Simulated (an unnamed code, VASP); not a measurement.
## Al2O3 in VASP and in the unnamed code

```
Al O
1.0
     2.38025    1.37424    4.24523
    -2.38025    1.37424    4.24523
     0.00000   -2.74848    4.24523
Al O
4 6
Direct
  0.35269 0.35269 0.35269
  0.14731 0.14731 0.14731
  0.64731 0.64731 0.64731
  0.85269 0.85269 0.85269
  0.55607 0.94393 0.25000
  0.25000 0.55607 0.94393
  0.94393 0.25000 0.55607
  0.44393 0.05607 0.75000
  0.75000 0.44393 0.05607
  0.05607 0.75000 0.44393
```

Change from the starting cell: z stretched by -2 %, ions relaxed.

Alike in both runs: functional PBE; k mesh 8 × 8 × 8; occupations fermi-dirac, width 0.02 eV; no spin polarisation.

The unnamed code relaxed the structure, and its values are those at the end. VASP's run is a single point on that final structure, the one shown.

```csv
,VASP,unnamed code
version,VASP 6.6.1,unnamed code
potentials or method,"VASP PAW PBE potentials, release 64 (Al, O)","plane-wave PAW, scalar-relativistic"
plane-wave cutoff (eV),520,420
valence electrons in the cell,48,48
```

The unnamed code gave:

```
gap on the k mesh at the Fermi level (eV) : 6.30
pressure (GPa)                            : 12.6
rms of the force components (eV/Å)        : 0.004
```

**Question.** What did VASP give for the same quantities?

**Answer.** gap on the k mesh at the Fermi level (eV): 6.30; pressure (GPa): 12.5; rms of the force components (eV/Å): 0.005.

With one functional, cell and mesh, what is left measures potentials, basis and numerics. The unnamed code's warnings: stress scf threshold loose.

Run times:

|  | VASP | unnamed code |
| --- | --- | --- |
| wall time | not given | 8.2 s |
| run on | 1 core | 4 threads |
| processor | Intel Xeon 6975P-C (Granite Rapids) | Intel Xeon Platinum 8488C (Sapphire Rapids) |
| launch command | `mpirun -np 1 vasp_std > vasp.out` | `dft run input.yaml --threads 4 --pin off --max-ram 8192MiB --backend cpu --events-out ev --progress --plain --runs-dir out` |

Each time is that of a single run on a host shared with other jobs, which can slow it. The unnamed code's time covers its whole relaxation, of 4 steps. The unnamed code was a development build.
